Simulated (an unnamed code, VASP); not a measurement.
**Two plane-wave programs on ReBPt**

INCAR

```
PREC = Accurate ; ENCUT = 570
EDIFF = 1E-6 ; ISMEAR = 0
SIGMA = 0.2 ; LREAL = False
LASPH = True ; NELM = 120
ALGO = Normal ; ISIF = 2
LWAVE = False ; LCHARG = True
GGA = PE ; LELF = True
LVHAR = True ; NBANDS = 45
GGA_COMPAT = False
```

File KPOINTS:

```
regular mesh
0
Gamma
  6 6 4
```

POSCAR

```
ReBPt
1.0
    0.0000000000      0.0000000000      3.2350515081
    3.7525521094      0.0000000000      0.0000000000
    0.0000000000      6.4996109116      0.0000000000
Re B Pt
2 2 2
Direct
    0.5000000000      0.5000000000      0.5000000000
    0.5000000000      0.0000000000      0.0000000000
    0.5000000000      1.0000000000      0.3333333333
    0.5000000000      0.5000000000      0.8333333333
    0.0000000000      0.5000000000      0.1666666667
    0.0000000000      1.0000000000      0.6666666667
```

Input for the unnamed code:

```yaml
crystal:
  lattice:
    - [0.0, 0.0, 3.2350515081]
    - [3.7525521094, 0.0, 0.0]
    - [0.0, 6.4996109116, 0.0]
  atoms:
    - { symbol: Re, position: [0.5, 0.5, 0.5] }
    - { symbol: Re, position: [0.5, 0.0, 0.0] }
    - { symbol: B, position: [0.5, 1.0, 0.3333333333] }
    - { symbol: B, position: [0.5, 0.5, 0.8333333333] }
    - { symbol: Pt, position: [0.0, 0.5, 0.1666666667] }
    - { symbol: Pt, position: [0.0, 1.0, 0.6666666667] }
basis:
  ecutwfc: 420
kpoints:
  mp_grid: { grid: [6, 6, 4] }
hamiltonian:
  xc: pbe
scf:
  occupations: { method: gaussian, width: 0.2 }
  lower_state_search: "off"
output:
  forces: true
  stress: true
  eigenvalues: true
```

Alike in both runs: task single point; functional PBE; k mesh 6 × 6 × 4; occupations gaussian, width 0.2 eV; no spin polarisation.

|  | VASP | unnamed code |
| --- | --- | --- |
| version | VASP 6.6.1 | unnamed code |
| potentials or method | VASP PAW PBE potentials, release 64 (Re_sv_GW, B, Pt_sv_GW), cutoff 570 eV | scalar-relativistic, plane waves, PAW |
| valence electrons in the cell | 72 | 72 |

The unnamed code gave:

| Quantity | Value |
| --- | --- |
| gap on the k mesh at the Fermi level (eV) | none |
| pressure (GPa) | 0.4 |
| traceless stress, the component that is largest in VASP (GPa) | 0.16 |
| rms of the force components (eV/Å) | 0.014 |

Q: Which values does VASP return?

A: gap on the k mesh at the Fermi level (eV): none; pressure (GPa): -0.7; traceless stress, the component that is largest in VASP (GPa): 0.14; rms of the force components (eV/Å): 0.014.

Atom by atom the forces differ by 0.000 eV/Å (rms over components). A gap of «none» marks a metal or a gap that the smearing closes.

Spin-orbit coupling is off throughout.

Cost of the runs:

|  | unnamed code | VASP |
| --- | --- | --- |
| wall time | 12 s | not given |
| run on | 1 thread | 1 core |
| processor | Arm Neoverse V1 | Intel Xeon 6975P-C (Granite Rapids) |
| launch command | `dft run input.yaml --threads 1 --pin off --max-ram 2560MiB --backend cpu --events-out ev --progress --plain --runs-dir out` | `mpirun -np 1 vasp_std > vasp.out` |

Each run was timed once on a shared host, so it is rough. A time includes anything else that the run computed. The unnamed code was a development build.
